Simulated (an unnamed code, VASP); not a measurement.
Two plane-wave programs on Mo

```
Mo
1.0
     4.42572    0.00000    0.00000
     0.00000    2.71019    0.00000
     0.00000    0.00000   33.88633
Mo
15
Direct
  0.00000 0.97938 0.24159
  0.50000 0.31690 0.27301
  0.00000 0.67519 0.31115
  0.50000 0.00110 0.34870
  0.00000 0.33150 0.38741
  0.50000 0.66103 0.42449
  0.00000 0.00128 0.46216
  0.50000 0.33333 0.50000
  0.00000 0.66538 0.53784
  0.50000 0.00564 0.57551
  0.00000 0.33517 0.61259
  0.50000 0.66557 0.65130
  0.00000 0.99148 0.68885
  0.50000 0.34976 0.72699
  0.00000 0.68729 0.75841
```

Alike in both runs: functional PBEsol; k mesh 11 × 17 × 1; no spin polarisation.

The unnamed code relaxed the structure, and its values are those at the end. VASP's run is a single point on that final structure, the one shown.

```csv
,VASP,unnamed code
version,VASP 6.6.1,unnamed code
potentials or method,"VASP PAW PBE potentials, release 64 (Mo_sv)","plane-wave PAW, scalar-relativistic"
plane-wave cutoff (eV),520,420
occupations,"methfessel-paxton of order 1, width 0.1 eV","cold, width 0.1 eV"
valence electrons in the cell,210,210
```

The unnamed code gave:

- rms of the force components (eV/Å): 0.003
- work function, face that differs most (eV): 4.21

Question: Which values does VASP return?

Answer: rms of the force components (eV/Å): 0.012; work function, face that differs most (eV): 4.21.

VASP's potentials were made for PBE, not for PBEsol.

Time and hardware:

- unnamed code: 100 s of wall time on 4 threads of an AMD EPYC 9R45 (Zen 5), started by `dft run input.yaml --threads 4 --pin off --max-ram 10240MiB --backend cpu --events-out ev --progress --plain --runs-dir out`.

Each time is that of a single run on a shared host, so it is rough. The unnamed code's time covers its whole relaxation, of 6 steps. The unnamed code was a development build.
